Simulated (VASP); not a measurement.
# NbTeS in VASP: relaxation of the atoms with PBE+D3(BJ)

Aim: the relaxation of the atoms of NbTeS with PBE+D3(BJ).

Program: VASP 6.6.1. These are calculated values, not measurements. Logs are shortened: lines on timing, memory, paths and dates and some standing lists are left out, and cuts for length are marked.

## (1) The cell of the first run

The cell holds a slab with vacuum, 3 atoms: a = 3.627 Å, b = 3.627 Å, c = 32.000 Å, α = 90.00°, β = 90.00°, γ = 120.00°.

## (2) Relaxation of the atoms, PBE+D3(BJ) (biaxial strain +0.040)

Contents of INCAR:

```
PREC     = Accurate       # precision mode
ENCUT    = 520            # plane-wave cutoff, eV
EDIFF    = 1E-7           # SCF threshold, eV
ISMEAR   = 0              # smearing method
SIGMA    = 0.1            # smearing width, eV
LREAL    = False          # projectors in reciprocal space
LASPH    = True           # aspherical terms in the spheres
NELM     = 100            # most SCF steps
ALGO     = Normal         # electronic algorithm
ISIF     = 2              # what is computed and relaxed
LWAVE    = False          # write WAVECAR
LCHARG   = False          # write CHGCAR
LDIPOL   = True         
IDIPOL   = 3            
DIPOL    = 0.5 0.5 0.500
GGA      = PE             # functional
IVDW     = 12             # dispersion correction
IBRION   = 2              # ionic algorithm
NSW      = 60             # ionic steps
EDIFFG   = -0.01          # ionic threshold
```

Contents of KPOINTS:

```
Automatic mesh
0
Gamma
  15 15 1
```

Contents of POSCAR:

```
NbTeS
1.0
    3.6272413317      0.0000000000      0.0000000000
   -1.8136206658      3.1412831389      0.0000000000
    0.0000000000      0.0000000000     32.0000000000
Nb S Te
1 1 1
Direct
    0.0000000000      0.0000000000      0.5057028446
    0.3333333333      0.6666666667      0.5499261697
    0.3333333333      0.6666666667      0.4443709857
```

Potentials or basis: VASP PAW PBE potentials, release 64 (Nb_sv, S, Te).

On the command line:

```console
cat potpaw_PBE.64/Nb_sv/POTCAR potpaw_PBE.64/S/POTCAR potpaw_PBE.64/Te/POTCAR > POTCAR
mpirun -np 1 vasp_std > vasp.out
```

OUTCAR:

```text
PREC = Accurate
   ENCUT = 520
   EDIFF = 1E-7
   ISMEAR = 0
   LREAL = False
   LASPH = True
   NELM = 100
   ISIF = 2
   GGA = PE
   IVDW = 12
   IBRION = 2
   NSW = 60
   EDIFFG = -0.01
 IVDW          = 12

 ion  position               nearest neighbor table
   1  0.000  0.000  0.506-   2 2.53   2 2.53   2 2.53   3 2.87   3 2.87   3 2.87
   2  0.333  0.667  0.550-   1 2.53   1 2.53   1 2.53
   3  0.333  0.667  0.444-   1 2.87   1 2.87   1 2.87

  LATTYP: Found a hexagonal cell.
 ALAT       =     3.6272413317
 C/A-ratio  =     8.8221314971

  Lattice vectors:

 A1 = (   3.6272413317,   0.0000000000,   0.0000000000)
 A2 = (  -1.8136206658,   3.1412831389,   0.0000000000)
 A3 = (   0.0000000000,   0.0000000000,  32.0000000000)

Analysis of symmetry for initial positions (statically):
=====================================================================
 Subroutine PRICEL returns:
 Original cell was already a primitive cell.

 Routine SETGRP: Setting up the symmetry group for a
 hexagonal supercell.

 Subroutine GETGRP returns: Found  6 space group operations
 (whereof  6 operations were pure point group operations)
 out of a pool of 24 trial point group operations.

The static configuration has the point symmetry C_3v.

Analysis of symmetry for dynamics (positions and initial velocities):
=====================================================================
 Subroutine PRICEL returns:
 Original cell was already a primitive cell.

 Routine SETGRP: Setting up the symmetry group for a
 hexagonal supercell.

 Subroutine GETGRP returns: Found  6 space group operations
 (whereof  6 operations were pure point group operations)
 out of a pool of 24 trial point group operations.

The dynamic configuration has the point symmetry C_3v.

 Subroutine INISYM returns: Found  6 space group operations
 (whereof  6 operations are pure point group operations),
 and found     1 'primitive' translations

----------------------------------------------------------------------------------------

                                     Primitive cell

  volume of cell :     364.6141

  direct lattice vectors                    reciprocal lattice vectors
     3.627241332  0.000000000  0.000000000     0.275691609  0.159170625  0.000000000
    -1.813620666  3.141283139  0.000000000     0.000000000  0.318341250  0.000000000
     0.000000000  0.000000000 32.000000000     0.000000000  0.000000000  0.031250000

  length of vectors
[... 88 lines left out ...]
   IBRION =      2    ionic relax: 0-MD 1-quasi-New 2-CG
   NFREE  =      1    steps in history (QN), initial steepest desc. (CG)
   ISIF   =      2    stress and relaxation
   ISYM   =      2    0-nonsym 1-usesym 2-fastsym
   POTIM  = 0.5000    time-step for ionic-motion
   TEBEG  =    0.0;   TEEND  =   0.0 temperature during run
   PSTRESS=    0.0 pullay stress
   NELECT =      25.0000    total number of electrons
   NUPDOWN=      -1.0000    fix difference up-down
   EMIN   =  10.00;   EMAX   =-10.00  energy-range for DOS
   EFERMI =   0.00;   METHOD = LEGACY
   ISMEAR =     0;   SIGMA  =   0.10  broadening in eV -4-tet -1-fermi 0-gaus
   EFERMI_NEDOS =   21; number of points for ismear=-14 and -15
   IALGO  =     38    algorithm
   IMIX   =      4    mixing-type and parameters
     AMIX     =   0.40;   BMIX     =  1.00
     AMIX_MAG =   1.60;   BMIX_MAG =  1.00
  volume/ion in A,a.u.               =     121.54       820.18
  Fermi-wavevector in a.u.,A,eV,Ry     =   0.670055  1.266220  6.108655  0.448973
  Thomas-Fermi vector in A             =   1.745457
   LORBIT       =      0    0 simple, 1 ext, 2 COOP (PROOUT), +10 PAW based schemes
   GGA     = PE    functional components
   LHFCALC =     F    Hartree Fock is set to
   AEXX    =    0.0000 exact exchange contribution
   IVDW    =    12    specifies the selected vdW correction
   LEPSILON=     F    determine dielectric tensor
   LRPA    =     F    only Hartree local field effects (RPA)
 conjugate gradient relaxation of ions
 non-spin polarized calculation
 Gauss-broadening in eV      SIGMA  =   0.10
  energy-cutoff  :      520.00
  volume of cell :      364.61
 maximum number of plane-waves:      9842
 NGX is ok and might be reduce to    28
   NGX = 13   NGY = 13   NGZ =119

--------------------------------------- Ionic step        1  -------------------------------------------

 number of electron      25.0000001 magnetization

 Free energy of the ion-electron system (eV)
  ---------------------------------------------------
  ext. energy  EPLUGINS =         0.00000000
  ---------------------------------------------------
  free energy    TOTEN  =       -19.60973143 eV

  energy without entropy =      -19.58653370  energy(sigma->0) =      -19.59813256

------------------------ aborting loop because EDIFF is reached ----------------------------------------

 Edisp (eV)   -0.95864

 E8    (eV) :    -0.4514
[... 196 lines left out ...]
--------------------------------------- Ionic step        6  -------------------------------------------

 number of electron      25.0000002 magnetization

 dipolmoment           0.000000      0.000000      0.030571 electrons x Angstroem

 Free energy of the ion-electron system (eV)
  ---------------------------------------------------
  ext. energy  EPLUGINS =         0.00000000
  ---------------------------------------------------
  free energy    TOTEN  =       -19.63303291 eV

  energy without entropy =      -19.60787769  energy(sigma->0) =      -19.62045530

 E-fermi :  -2.9398     XC(G=0):  -2.3288

 val. band max:       -2.9429057090   @ k =   0.3333   0.2000   0.0000
 cond. band min:      -2.9228055551   @ k =   0.4000   0.1333   0.0000
 fundamental gap:      0.0201001539
 Fermi energy:        -2.9398063406

 k-point     1 :       0.0000    0.0000    0.0000
  band No.  band energies     occupation
      1     -58.1682      2.00000
      2     -34.2234      2.00000
      3     -34.1712      2.00000
      4     -34.1712      2.00000
      5     -16.1282      2.00000
      6     -14.4282      2.00000
[... 433 lines left out ...]
      3     -34.2421      2.00000
      4     -34.1872      2.00000
      5     -15.3115      2.00000
      6     -13.0621      2.00000
[... 8 lines left out ...]
     15      -0.3106      0.00000
     16       0.3394      0.00000

 [... further k-points ...]

------------------------ aborting loop because EDIFF is reached ----------------------------------------

 vacuum level on the upper side and lower side of the slab       (xc-potential included)         0.217        -0.263

 Edisp (eV)   -0.96908

 E8    (eV) :    -0.4564

  FORCE on cell =-STRESS in cart. coord.  units (eV):
  Direction    XX          YY          ZZ          XY          YZ          ZX
  --------------------------------------------------------------------------------------
  -------------------------------------------------------------------------------------
  Total      -2.82683    -2.82683     0.00411    -0.00000     0.00000    -0.00000
  in kB     -12.42159   -12.42159     0.01804    -0.00000     0.00000    -0.00000
  external pressure =       -8.28 kB  Pullay stress =        0.00 kB
[... 18 lines left out ...]
  FREE ENERGIE OF THE ION-ELECTRON SYSTEM (eV)
  ---------------------------------------------------
  free  energy   TOTEN  =       -20.6021113070 eV

  energy  without entropy=      -20.5769560922  energy(sigma->0) =      -20.58953370

 reached required accuracy - stopping structural energy minimisation

 vacuum level on the upper side and lower side of the slab         2.591         2.107
```

Run time: 10 min. Hardware: 1 thread of Intel Xeon 6975P-C (Granite Rapids), shared host; peak memory 0.63 GiB.

Results:

| Quantity | Value |
| --- | --- |
| Free energy | -20.6021 eV |
| Energy gained by relaxing | 11.2 meV/atom |
| Ionic steps | 6 |
| Largest force after relaxing | 0.009 eV/Å |
| Band gap on the k mesh | zero (an odd number of electrons rules out a gap without spin polarisation) |
| Dispersion energy per atom | -0.323 eV |

Forces in eV/Å, atoms in the order of the input:
```
Nb   0.000  0.000 -0.002
S    0.000  0.000  0.009
Te   0.000  0.000 -0.007
```

The path:
| step | energy change (eV) | largest force (eV/Å) | pressure (GPa) |
| --- | --- | --- | --- |
| 1 | 0.0000 | 0.6820 | -1.36 |
| 2 | -0.0270 | 0.2918 | -1.08 |
| 3 | -0.0336 | 0.0614 | -0.85 |
| 4 | -0.0336 | 0.0652 | -0.84 |
| 5 | -0.0337 | 0.0200 | -0.82 |
| 6 | -0.0337 | 0.0092 | -0.83 |

Final structure:
```xyz
3
Lattice="3.6272 0.0000 0.0000 -1.8136 3.1413 0.0000 0.0000 0.0000 32.0000" Properties=species:S:1:pos:R:3 pbc="T T T"
Nb    0.0000    0.0000   16.1929
S     0.0000    2.0942   17.5387
Te    0.0000    2.0942   14.2684
```

Caveat: the cell differs from its parent crystal (biaxial strain +0.040); spin-orbit coupling is left out, which moves the levels of the heavy elements; an odd number of electrons without spin polarisation forces a metal; a magnetic or distorted state may lie lower.

The gap in the log of VASP goes by the Fermi energy; the results here count the filled bands.